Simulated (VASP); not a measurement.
## AlAs: relaxation of the atoms with PBE+D3(BJ)

The system is AlAs, a slab with vacuum.

```
Al As
1.0
     4.03816    0.00000    0.00000
    -2.01908    3.49715    0.00000
     0.00000    0.00000   18.41728
Al As
2 2
Direct
  0.33333 0.66667 0.27972
  0.33333 0.66667 0.45646
  0.66667 0.33333 0.24434
  0.66667 0.33333 0.42430
```

This cell differs from its parent crystal: layers slid over each other.

* Program: VASP 6.6.1
* Task: relaxation of the atoms
* Functional: PBE
* Dispersion: D3(BJ)
* Potentials or basis: VASP PAW PBE potentials, release 64 (Al, As)
* Cutoff: 450 eV
* k mesh: 9 × 9 × 1
* Occupations: gaussian, width 0.05 eV
* Spin: no spin polarisation
* Dipole correction: yes
* Atoms held fixed (from 0): [2]
* Further INCAR settings: ALGO = Normal; EDIFF = 1e-07; NELMDL = -8; IBRION = 2; EDIFFG = -0.003; NSW = 40
* Atoms held along some axes (from 0): atom 0 along a and b; atom 1 along a and b; atom 3 along a and b

* Energy gained by relaxing: 87.1 meV/atom
* Ionic steps: 14
* Band gap on the k mesh: 0.85 eV (least direct gap 0.96 eV)
* Dispersion energy per atom: -0.172 eV

Step by step:
```csv
step,energy change (eV),largest force on free atoms (eV/Å),pressure (GPa)
1,0.0000,0.4566,0.06
2,-0.0099,0.4250,0.02
3,-0.0342,0.2906,-0.12
4,-0.0462,0.4312,-0.43
5,-0.0488,0.3165,-0.33
6,-0.0616,0.3482,-0.32
7,-0.1058,0.4223,-0.30
8,-0.2002,0.4102,-0.29
9,-0.3159,0.2982,-0.29
10,-0.3313,0.2616,-0.25
11,-0.3462,0.0628,-0.01
12,-0.3480,0.0261,-0.07
13,-0.3481,0.0204,-0.12
14,-0.3482,0.0013,-0.10
```

Final structure:
```
CELL_PARAMETERS angstrom
4.03816 0.00000 0.00000
-2.01908 3.49715 0.00000
0.00000 0.00000 18.41728
ATOMIC_POSITIONS crystal
Al 0.33333 0.66667 0.27033
Al 0.33333 0.66667 0.51041
As 0.66667 0.33333 0.24434
As 0.66667 0.33333 0.48369
```

Levels at points of the mesh, in eV from the valence-band top:
```tsv
k point	band 5	band 6	band 7	band 8	band 9	band 10	band 11	band 12
(0.00, 0.00, 0.00)	-1.41	-1.41	-0.62	-0.62	0.85	1.82	2.80	3.88
```

It took 9 min on 1 thread of Oxide Virtual Turin-like Processor, on a shared host, peak memory 0.29 GiB.

Caveat: the cell differs from its parent crystal (layers slid over each other).
